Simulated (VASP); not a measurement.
# GeCl2 (P1) in VASP: a series of runs

Runs on GeCl2. Level: PBE. Tasks: single point.

Program: VASP 6.6.1. These are calculated values, not measurements. Logs are shortened: lines on timing, memory, paths and dates and some standing lists are left out, and cuts for length are marked.

## 1. The cell of the first run

The typed cell holds 6 atoms: a = 5.685 Å, b = 6.081 Å, c = 7.133 Å, α = 77.37°, β = 67.96°, γ = 64.55°.

## 2. Single point, PBE

INCAR reads:

```
PREC = Accurate
ENCUT = 520
EDIFF = 1E-6
ISMEAR = 0
SIGMA = 0.1
LREAL = F
LASPH = T
NELM = 80
ALGO = Normal
ISIF = 2
LWAVE = F
LCHARG = T
GGA = PE
LELF = T
LVHAR = T
NBANDS = 37
```

KPOINTS reads:

```
Automatic mesh
0
Gamma
  4 4 4
```

POSCAR reads:

```
GeCl2
1.0
    5.6849400036      0.0000000000      0.0000000000
    2.6137093531      5.4910692946      0.0000000000
    2.6766214896      0.4533659691      6.5967347384
Ge Cl
2 4
Direct
    0.8562442565      0.6669361442      0.5532724290
    0.0926350481      0.8332098836      0.9531982594
    0.6844855953      0.8654527582      0.8871479056
    0.7723939685      0.0397593473      0.3712355980
    0.4150247961      0.6377144005      0.6093772961
    0.1792163355      0.4569274662      0.1257685119
```

Potentials or basis: VASP PAW PBE potentials, release 64 (Ge_d, Cl).

Launch:

```console
$ cat potpaw_PBE.64/Ge_d/POTCAR potpaw_PBE.64/Cl/POTCAR > POTCAR
$ mpirun -np 1 vasp_std > vasp.out
```

OUTCAR:

```text
PREC = Accurate
   ENCUT = 520
   EDIFF = 1E-6
   ISMEAR = 0
   LREAL = F
   LASPH = T
   NELM = 80
   ISIF = 2
   GGA = PE

 ion  position               nearest neighbor table
   1  0.856  0.667  0.553-   4 2.30   5 2.47   3 2.57
   2  0.093  0.833  0.953-   6 2.29   3 2.46   5 2.61
   3  0.684  0.865  0.887-   2 2.46   1 2.57
   4  0.772  0.040  0.371-   1 2.30
   5  0.415  0.638  0.609-   1 2.47   2 2.61
   6  0.179  0.457  0.126-   2 2.29

  Warning from LATTYP: Got some problem with cell dimensions!
  Tried to take original basis but could not verify dimensions!
  LATTYP: Found a triclinic cell.
 ALAT       =    14.1177119238
 B/A-ratio  =     1.0641291914
 C/A-ratio  =     0.9370321423
 COS(alpha) =     0.0017138928
 COS(beta)  =     0.4753882813
 COS(gamma) =     0.8775226942

  Lattice vectors:

 A1 = ( -10.9752708463,  -5.9444352637,  -6.5967347384)
 A2 = ( -13.9835893603,  -5.4910692946,   0.0000000000)
 A3 = (   0.3316970244,  -0.9067319382, -13.1934694768)

Analysis of symmetry for initial positions (statically):
=====================================================================
 Subroutine PRICEL returns:
 Original cell was already a primitive cell.

 Routine SETGRP: Setting up the symmetry group for a
 triclinic supercell.

 Subroutine GETGRP returns: Found  1 space group operations
 (whereof  1 operations were pure point group operations)
 out of a pool of  2 trial point group operations.

The static configuration has the point symmetry C_1 .

Analysis of symmetry for dynamics (positions and initial velocities):
=====================================================================
 Subroutine PRICEL returns:
 Original cell was already a primitive cell.

 Routine SETGRP: Setting up the symmetry group for a
 triclinic supercell.

 Subroutine GETGRP returns: Found  1 space group operations
 (whereof  1 operations were pure point group operations)
 out of a pool of  2 trial point group operations.

The dynamic configuration has the point symmetry C_1 .

 Subroutine INISYM returns: Found  1 space group operations
 (whereof  1 operations are pure point group operations),
 and found     1 'primitive' translations

----------------------------------------------------------------------------------------

                                     Primitive cell

  volume of cell :     205.9263

  direct lattice vectors                    reciprocal lattice vectors
     5.684940004  0.000000000  0.000000000     0.175903352 -0.083728726 -0.065618363
     2.613709353  5.491069295  0.000000000     0.000000000  0.182113892 -0.012515926
     2.676621490  0.453365969  6.596734738     0.000000000  0.000000000  0.151590149

  length of vectors
     5.684940004  6.081391171  7.133495112     0.205568135  0.182543469  0.151590149

  position of ions in fractional coordinates (direct lattice)
     0.856244256  0.666936144  0.553272429
     0.092635048  0.833209884  0.953198259
     0.684485595  0.865452758  0.887147906
     0.772393968  0.039759347  0.371235598
     0.415024796  0.637714401  0.609377296
     0.179216336  0.456927466  0.125768512

  ion indices of the primitive-cell ions
   primitive index   ion index
                 1           1
                 2           2
                 3           3
                 4           4
                 5           5
                 6           6

----------------------------------------------------------------------------------------

 KPOINTS: Automatic mesh

Automatic generation of k-mesh.
 Grid dimensions read from file:
 generate k-points for:    4    4    4

 Generating k-lattice:

  Cartesian coordinates                     Fractional coordinates (reciprocal lattice)
     0.043975838 -0.020932181 -0.016404591     0.250000000  0.000000000  0.000000000
     0.000000000  0.045528473 -0.003128981     0.000000000  0.250000000  0.000000000
     0.000000000  0.000000000  0.037897537     0.000000000  0.000000000  0.250000000

  Length of vectors
     0.051392034  0.045635867  0.037897537

  Shift w.r.t. Gamma in fractional coordinates (k-lattice)
     0.000000000  0.000000000  0.000000000

 Subroutine IBZKPT returns following result:
 ===========================================

 Found     36 irreducible k-points:

 Following reciprocal coordinates:
            Coordinates               Weight
  0.000000  0.000000  0.000000      1.000000
  0.250000 -0.000000  0.000000      2.000000
  0.500000 -0.000000  0.000000      1.000000
  0.000000  0.250000  0.000000      2.000000
  0.250000  0.250000  0.000000      2.000000
  0.500000  0.250000  0.000000      2.000000
[... 16 lines left out ...]
  0.000000 -0.250000  0.250000      2.000000
  0.250000 -0.250000  0.250000      2.000000
 [... further k-points ...]
   k-points           NKPTS =     36   k-points in BZ     NKDIM =     36   number of bands    NBANDS=     37
   number of dos      NEDOS =    301   number of ions     NIONS =      6
   total plane-waves  NPLWV = 108864
   dimension x,y,z NGX =    42 NGY =   48 NGZ =   54
   dimension x,y,z NGXF=    84 NGYF=   96 NGZF=  108
   ions per type =               2   4
   NGX,Y,Z   is equivalent  to a cutoff of  12.28, 13.12, 12.58 a.u.
   NGXF,Y,Z  is equivalent  to a cutoff of  24.56, 26.24, 25.17 a.u.
 SYSTEM =  unknown system
   PREC   = accura    normal or accurate (medium, high low for compatibility)
   ISTART =      0    job   : 0-new  1-cont  2-samecut
   ICHARG =      2    charge: 1-file 2-atom 10-const
   ISPIN  =      1    spin polarized calculation?
   LNONCOLLINEAR =      F non collinear calculations
   LSORBIT =      F    spin-orbit coupling
   LASPH  =      T    aspherical Exc in radial PAW
   ENCUT  =  520.0 eV  38.22 Ry    6.18 a.u.  10.57 11.31 13.26*2*pi/ulx,y,z
   NELM   =     80;   NELMIN=  2; NELMDL= -5     # of ELM steps
   EDIFF  = 0.1E-05   stopping-criterion for ELM
   LREAL  =      F    real-space projection
   EDIFFG = 0.1E-04   stopping-criterion for IOM
   NSW    =      0    number of steps for IOM
   IBRION =     -1    ionic relax: 0-MD 1-quasi-New 2-CG
   NFREE  =      0    steps in history (QN), initial steepest desc. (CG)
   ISIF   =      2    stress and relaxation
   ISYM   =      2    0-nonsym 1-usesym 2-fastsym
   POTIM  = 0.5000    time-step for ionic-motion
   TEBEG  =    0.0;   TEEND  =   0.0 temperature during run
   PSTRESS=    0.0 pullay stress
   NELECT =      56.0000    total number of electrons
   NUPDOWN=      -1.0000    fix difference up-down
   EMIN   =  10.00;   EMAX   =-10.00  energy-range for DOS
   EFERMI =   0.00;   METHOD = LEGACY
   ISMEAR =     0;   SIGMA  =   0.10  broadening in eV -4-tet -1-fermi 0-gaus
   EFERMI_NEDOS =   21; number of points for ismear=-14 and -15
   IALGO  =     38    algorithm
   IMIX   =      4    mixing-type and parameters
     AMIX     =   0.40;   BMIX     =  1.00
     AMIX_MAG =   1.60;   BMIX_MAG =  1.00
  volume/ion in A,a.u.               =      34.32       231.61
  Fermi-wavevector in a.u.,A,eV,Ry     =   1.060637  2.004314 15.305894  1.124951
  Thomas-Fermi vector in A             =   2.196025
   LORBIT       =      0    0 simple, 1 ext, 2 COOP (PROOUT), +10 PAW based schemes
   GGA     = PE    functional components
   LHFCALC =     F    Hartree Fock is set to
   AEXX    =    0.0000 exact exchange contribution
   IVDW    =     0    specifies the selected vdW correction
   LEPSILON=     F    determine dielectric tensor
   LRPA    =     F    only Hartree local field effects (RPA)
 non-spin polarized calculation
 Gauss-broadening in eV      SIGMA  =   0.10
  energy-cutoff  :      520.00
  volume of cell :      205.93
 maximum number of plane-waves:      5560
   NGX = 21   NGY = 23   NGZ = 27

 number of electron      56.0000016 magnetization

 Free energy of the ion-electron system (eV)
  ---------------------------------------------------
  ext. energy  EPLUGINS =         0.00000000
  ---------------------------------------------------
  free energy    TOTEN  =       -21.05675688 eV

  energy without entropy =      -21.05675688  energy(sigma->0) =      -21.05675688

 E-fermi :  -0.4910     XC(G=0):  -7.1649

 val. band max:       -0.9641375509   @ k =   0.5000  -0.2500   0.2500
 cond. band min:       2.3331843779   @ k =   0.5000  -0.2500   0.2500
 fundamental gap:      3.2973219288
 Fermi energy:        -0.4909909627

 k-point     1 :       0.0000    0.0000    0.0000
  band No.  band energies     occupation
      1     -24.6047      2.00000
      2     -24.5981      2.00000
      3     -24.5932      2.00000
      4     -24.5891      2.00000
      5     -24.5341      2.00000
      6     -24.5325      2.00000
[... 29 lines left out ...]
     36       7.0556      0.00000
     37       7.3936      0.00000

 k-point     2 :       0.2500   -0.0000    0.0000
  band No.  band energies     occupation
      1     -24.6038      2.00000
      2     -24.5987      2.00000
      3     -24.5931      2.00000
      4     -24.5893      2.00000
      5     -24.5340      2.00000
      6     -24.5324      2.00000
[... 29 lines left out ...]
     36       7.5234      0.00000
     37       7.5677      0.00000

 k-point     3 :       0.5000   -0.0000    0.0000
  band No.  band energies     occupation
      1     -24.6024      2.00000
      2     -24.5998      2.00000
      3     -24.5929      2.00000
      4     -24.5895      2.00000
      5     -24.5339      2.00000
      6     -24.5324      2.00000
[... 29 lines left out ...]
     36       7.5410      0.00000
     37       7.7603      0.00000
[... 761 lines left out ...]
 k-point    23 :       0.0000   -0.2500    0.2500
  band No.  band energies     occupation
      1     -24.6049      2.00000
      2     -24.5979      2.00000
      3     -24.5935      2.00000
      4     -24.5889      2.00000
      5     -24.5344      2.00000
      6     -24.5323      2.00000
[... 29 lines left out ...]
     36       7.0939      0.00000
     37       7.2698      0.00000

 k-point    24 :       0.2500   -0.2500    0.2500
  band No.  band energies     occupation
      1     -24.6038      2.00000
      2     -24.5987      2.00000
      3     -24.5931      2.00000
      4     -24.5893      2.00000
      5     -24.5340      2.00000
      6     -24.5324      2.00000
[... 29 lines left out ...]
     36       7.5599      0.00000
     37       7.9935      0.00000

 [... further k-points ...]

------------------------ aborting loop because EDIFF is reached ----------------------------------------

  FORCE on cell =-STRESS in cart. coord.  units (eV):
  Direction    XX          YY          ZZ          XY          YZ          ZX
  --------------------------------------------------------------------------------------
  -------------------------------------------------------------------------------------
  Total        0.1609547     -0.5122491     -0.5422076     -0.1066678      0.1395910     -0.0179957
  in kB        1.2522828     -3.9854740     -4.2185615     -0.8299118      1.0860661     -0.1400125
  external PRESSURE =      -2.3172509 kB  Pullay stress =       0.0000000 kB

 VOLUME and BASIS-vectors are now :
 -----------------------------------------------------------------------------
  energy-cutoff  :      520.00
  volume of cell :      205.93
      direct lattice vectors                 reciprocal lattice vectors
     5.684940004  0.000000000  0.000000000     0.175903352 -0.083728726 -0.065618363
     2.613709353  5.491069295  0.000000000     0.000000000  0.182113892 -0.012515926
     2.676621490  0.453365969  6.596734738     0.000000000  0.000000000  0.151590149

 POSITION                                       TOTAL-FORCE (eV/Angst)
 -----------------------------------------------------------------------------------
      8.09178      3.91303      3.64979         0.102899      0.090942     -0.215669
      5.25574      5.00736      6.28800         0.132776     -0.151135      0.143422
      8.52786      5.15446      5.85228        -0.115730     -0.063218     -0.025672
      5.48859      0.38663      2.44894        -0.061991     -0.272893      0.024780
      5.65726      3.77800      4.01990        -0.006686      0.146944      0.094679
      2.54974      2.56604      0.82966        -0.051269      0.249360     -0.021541
 -----------------------------------------------------------------------------------
    total drift:                                0.002131      0.000855      0.001144

  FREE ENERGIE OF THE ION-ELECTRON SYSTEM (eV)
  ---------------------------------------------------
  free  energy   TOTEN  =       -21.0567568764 eV

  energy  without entropy=      -21.0567568764  energy(sigma->0) =      -21.05675688
```

Wall time 5.7 min (1 thread of Intel Xeon Platinum 8259CL at 2.50GHz (Skylake/Cascade Lake), shared host); peak memory 0.42 GiB.

What came out:

| Item | Value |
| --- | --- |
| Free energy | -21.0568 eV |
| Pressure | -0.2 GPa |
| Largest force | 0.281 eV/Å |
| Band gap on the k mesh | 3.30 eV |

Forces on the atoms (eV/Å):
```
Ge   0.103  0.091 -0.216
Ge   0.133 -0.151  0.143
Cl  -0.116 -0.063 -0.026
Cl  -0.062 -0.273  0.025
Cl  -0.007  0.147  0.095
Cl  -0.051  0.249 -0.022
```

## 3. Single point, PBE

This run uses another cell than the first one, of 36.54 Å³/atom.

INCAR reads:

```
  PREC = Accurate
  ENCUT = 520
  EDIFF = 1E-7
  ISMEAR = 0
  SIGMA = 0.1
  LREAL = False
  LASPH = True
  NELM = 80
  ALGO = Normal
  ISIF = 2
  LWAVE = False
  LCHARG = True
  GGA = PE
  LELF = True
  LVHAR = True
  NBANDS = 37
```

KPOINTS is that of step 2.

POSCAR reads:

```
GeCl2
1.0
    5.6191686404     -0.0157410954     -0.0170161703
    2.5682660111      5.9540721315     -0.0608871903
    2.6246538905      0.4210310394      6.5328186732
Ge Cl
2 4
Direct
    0.8682855364      0.6691472699      0.5424273770
    0.0967454369      0.8293276957      0.9647404614
    0.6902404021      0.8643389113      0.8835192442
    0.7798187182      0.0100030823      0.3595690140
    0.4166788633      0.6432638896      0.6138911695
    0.1482310431      0.4839191511      0.1358527339
```

Potentials or basis: VASP PAW PBE potentials, release 64 (Ge_d, Cl).

Launch:

```console
$ cat potpaw_PBE.64/Ge_d/POTCAR potpaw_PBE.64/Cl/POTCAR > POTCAR
$ mpirun -np 1 vasp_std > vasp.out
```

Run time: 7 min. Hardware: 1 thread of Intel Xeon Platinum 8259CL at 2.50GHz (Skylake/Cascade Lake), shared host; peak memory 0.45 GiB.

Results (log left out):

```
Free energy            : -21.1090 eV
Pressure               : 0.0 GPa
Largest force          : 0.029 eV/Å
Band gap on the k mesh : 3.35 eV (least direct gap 3.37 eV)
```

Forces on the atoms (eV/Å):
```
Ge  -0.009 -0.011  0.022
Ge  -0.005  0.008 -0.009
Cl   0.014 -0.008 -0.005
Cl  -0.009  0.007  0.006
Cl   0.025  0.007 -0.012
Cl  -0.016 -0.002 -0.001
```

Stress tensor (GPa, compression positive):
```
-0.09 -0.01  0.01
-0.01  0.03 -0.04
 0.01 -0.04 -0.07
```

Levels at points of the mesh, in eV from the valence-band top:
| k point | band 24 | band 25 | band 26 | band 27 | band 28 | band 29 | band 30 | band 31 | band 32 | band 33 |
| --- | --- | --- | --- | --- | --- | --- | --- | --- | --- | --- |
| (0.00, 0.00, 0.00) | -1.34 | -1.26 | -1.08 | -0.91 | -0.25 | 3.47 | 4.98 | 5.03 | 5.29 | 5.47 |
| (0.50, 0.00, 0.00) | -1.39 | -1.13 | -1.02 | -0.09 | -0.02 | 3.48 | 3.51 | 4.24 | 4.67 | 4.88 |
| (0.00, 0.50, 0.00) | -1.26 | -1.18 | -1.14 | -0.68 | -0.33 | 3.41 | 4.63 | 5.02 | 5.15 | 5.70 |
| (0.50, 0.50, 0.00) | -1.35 | -1.12 | -1.04 | -0.09 | -0.05 | 3.46 | 3.50 | 4.23 | 4.45 | 4.91 |
| (0.00, 0.00, 0.50) | -1.48 | -1.21 | -1.14 | -0.66 | -0.27 | 4.09 | 4.41 | 4.70 | 5.06 | 5.50 |
| (0.50, 0.00, 0.50) | -1.37 | -1.17 | -1.05 | -0.11 | -0.02 | 3.49 | 3.55 | 4.26 | 4.38 | 4.90 |
| (0.00, 0.50, 0.50) | -1.36 | -1.30 | -1.11 | -0.71 | -0.34 | 4.37 | 4.62 | 4.79 | 5.09 | 5.20 |
| (0.50, 0.50, 0.50) | -1.41 | -1.11 | -1.04 | -0.08 | 0.00 | 3.50 | 3.58 | 4.23 | 4.64 | 4.85 |

A k mesh can miss the band edges.
